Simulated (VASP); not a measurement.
# O (Fm-3m) in VASP: further runs, part 2 of 2

VASP 6.6.1. The steps go on from the part before.

### Step 6. Single point, r2SCAN

POSCAR

```
O
1.0
    0.0000000000      1.5863868670      1.5863868670
    1.5863868670      0.0000000000      1.5863868670
    1.5863868670      1.5863868670      0.0000000000
O
1
Direct
    0.0000000000      0.0000000000      0.0000000000
```

INCAR.step1

```
SYSTEM = O
ALGO = Normal ; EDIFF = 1E-5
ENCUT = 660 ; GGA = PE
GGA_COMPAT = .FALSE. ; ISMEAR = -1
LASPH = .TRUE. ; LCHARG = .FALSE.
LREAL = .FALSE. ; LWAVE = .TRUE.
NBANDS = 9 ; NELM = 120
PREC = Accurate ; SIGMA = 0.03
```

INCAR.step2

```
SYSTEM = O
ALGO = Normal ; EDIFF = 1E-6
ENCUT = 660 ; GGA_COMPAT = .FALSE.
ISIF = 2 ; ISMEAR = -1
ISTART = 1 ; LASPH = .TRUE.
LCHARG = .FALSE. ; LMIXTAU = .TRUE.
LREAL = .FALSE. ; LWAVE = .FALSE.
METAGGA = R2SCAN ; NBANDS = 9
NELM = 120 ; PREC = Accurate
SIGMA = 0.03
```

KPOINTS

```
k-points
0
G
  16 16 16
  0 0 0
```

Potentials or basis: VASP PAW PBE potentials, release 64 (O).

Command:

```sh
cat potpaw_PBE.64/O/POTCAR > POTCAR
cp INCAR.step1 INCAR
mpirun -np 1 vasp_std > vasp.out
cp INCAR.step2 INCAR
mpirun -np 1 vasp_std > vasp.out
```

OUTCAR:

```text
SYSTEM = O
   EDIFF = 1E-6
   ENCUT = 660
   ISIF = 2
   ISMEAR = -1
   ISTART = 1
   LASPH = .TRUE.
   LREAL = .FALSE.
   METAGGA = R2SCAN
   NELM = 120
   PREC = Accurate

 ion  position               nearest neighbor table
   1  0.000  0.000  0.000-

  LATTYP: Found a face centered cubic cell.
 ALAT       =     3.1727737340

  Lattice vectors:

 A1 = (   0.0000000000,   1.5863868670,   1.5863868670)
 A2 = (   1.5863868670,   0.0000000000,   1.5863868670)
 A3 = (   1.5863868670,   1.5863868670,   0.0000000000)

Analysis of symmetry for initial positions (statically):
=====================================================================
 Subroutine PRICEL returns:
 Original cell was already a primitive cell.

 Routine SETGRP: Setting up the symmetry group for a
 face centered cubic supercell.

 Subroutine GETGRP returns: Found 48 space group operations
 (whereof 48 operations were pure point group operations)
 out of a pool of 48 trial point group operations.

The static configuration has the point symmetry O_h .

Analysis of symmetry for dynamics (positions and initial velocities):
[... 160 lines left out ...]
 fundamental gap:      0.0031084336
 Fermi energy:         1.5235766434

 k-point     1 :       0.0000    0.0000    0.0000
  band No.  band energies     occupation
      1     -20.6595      2.00000
      2       3.4487      0.00000
      3       3.4487      0.00000
      4       3.4487      0.00000
      5      20.9945      0.00000
      6      37.4976      0.00000
      7      37.4976      0.00000
      8      37.4976      0.00000
      9      42.7143      0.00000
[... 265 lines left out ...]
 k-point    24 :      -0.0625    0.0625    0.0000
  band No.  band energies     occupation
      1     -20.3592      2.00000
      2       2.6837      0.00000
      3       3.2108      0.00000
      4       3.4245      0.00000
      5      21.5590      0.00000
      6      34.5782      0.00000
      7      37.5626      0.00000
      8      37.9683      0.00000
      9      44.9514      0.00000

 [... further k-points ...]

------------------------ aborting loop because EDIFF is reached ----------------------------------------

  FORCE on cell =-STRESS in cart. coord.  units (eV):
  Direction    XX          YY          ZZ          XY          YZ          ZX
  --------------------------------------------------------------------------------------
  -------------------------------------------------------------------------------------
  Total       -0.3045597     -0.3045597     -0.3045597      0.0000000      0.0000000      0.0000000
  in kB      -61.1118814    -61.1118814    -61.1118814      0.0000000      0.0000000      0.0000000
  external PRESSURE =     -61.1118814 kB  Pullay stress =       0.0000000 kB

 VOLUME and BASIS-vectors are now :
 -----------------------------------------------------------------------------
  energy-cutoff  :      660.00
  volume of cell :        7.98
      direct lattice vectors                 reciprocal lattice vectors
     0.000000000  1.586386867  1.586386867    -0.315181631  0.315181631  0.315181631
     1.586386867  0.000000000  1.586386867     0.315181631 -0.315181631  0.315181631
     1.586386867  1.586386867  0.000000000     0.315181631  0.315181631 -0.315181631

 POSITION                                       TOTAL-FORCE (eV/Angst)
 -----------------------------------------------------------------------------------
      0.00000      0.00000      0.00000         0.000000     -0.000000      0.000000
 -----------------------------------------------------------------------------------
    total drift:                                0.000000      0.000000      0.000000

  FREE ENERGIE OF THE ION-ELECTRON SYSTEM (eV)
  ---------------------------------------------------
  free  energy   TOTEN  =        -2.9816771143 eV

  energy  without entropy=       -2.9786955525  energy(sigma->0) =       -2.98018633
```

OSZICAR.step1:

```text
N       E                     dE             d eps       ncg     rms          rms(c)
DAV:   1     0.843795729305E+01    0.84380E+01   -0.41482E+03  2794   0.775E+02
DAV:   2    -0.219993926539E+01   -0.10638E+02   -0.10181E+02  2995   0.103E+02
DAV:   3    -0.228941942670E+01   -0.89480E-01   -0.89171E-01  2836   0.779E+00
DAV:   4    -0.228949572868E+01   -0.76302E-04   -0.76301E-04  2821   0.263E-01
DAV:   5    -0.228949579327E+01   -0.64594E-07   -0.64703E-07  2800   0.782E-03    0.276E-01
DAV:   6    -0.228901321571E+01    0.48258E-03   -0.26831E-03  2706   0.390E-01    0.127E-01
DAV:   7    -0.228930064851E+01   -0.28743E-03   -0.65639E-04  2691   0.208E-01    0.554E-02
DAV:   8    -0.228944918230E+01   -0.14853E-03   -0.73822E-05  2677   0.860E-02    0.387E-03
DAV:   9    -0.228944873667E+01    0.44563E-06   -0.19239E-07  1440   0.471E-03
   1 F= -.22894487E+01 E0= -.22879034E+01  d E =-.309068E-02
```

Wall time 23 s (1 thread of Intel Xeon 6975P-C (Granite Rapids), shared host); peak memory 0.12 GiB.

What came out:

* Free energy: -2.9817 eV
* Pressure: -6.1 GPa
* Band gap on the k mesh: zero (bands 3 and 4 overlap by 3.46 eV)

Caveat: the cell stands under tension; the PAW data sets were made with another functional, which shifts forces and pressure a little.

### Step 7. Summary

```tsv
level	potentials or basis	cell	cutoff (eV)	smearing	gap on the mesh (eV)	pressure (GPa)
PBEsol	VASP PAW PBE potentials, release 64 (O)	a = 2.243 Å, angles 60.0°, 1 atom	600	fermi-dirac 0.03 eV	none	-10.0
PBEsol	VASP PAW PBE potentials, release 64 (O)	a = 2.213 Å, angles 60.0°, 1 atom	600	fermi-dirac 0.03 eV	none	-4.4
PBE	VASP PAW PBE potentials, release 64 (O)	a = 2.243 Å, angles 60.0°, 1 atom	600	fermi-dirac 0.03 eV	none	-0.5
LDA	VASP PAW LDA potentials, release 64 (O)	a = 2.243 Å, angles 60.0°, 1 atom	600	tetrahedron	none	-15.4
r2SCAN	VASP PAW PBE potentials, release 64 (O)	a = 2.243 Å, angles 60.0°, 1 atom	660	fermi-dirac 0.03 eV	none	-6.1
```

Alike in all rows: task single point; no spin polarisation; k mesh 16 × 16 × 16.

Caveats: the cell stands under tension (at least some runs); the PAW data sets were made with another functional, which shifts forces and pressure a little (at least some runs); tetrahedron occupations give inexact forces and stress in metals (at least some runs).

Total energies depend on the potentials used, so only differences within one code and one set of settings carry meaning.
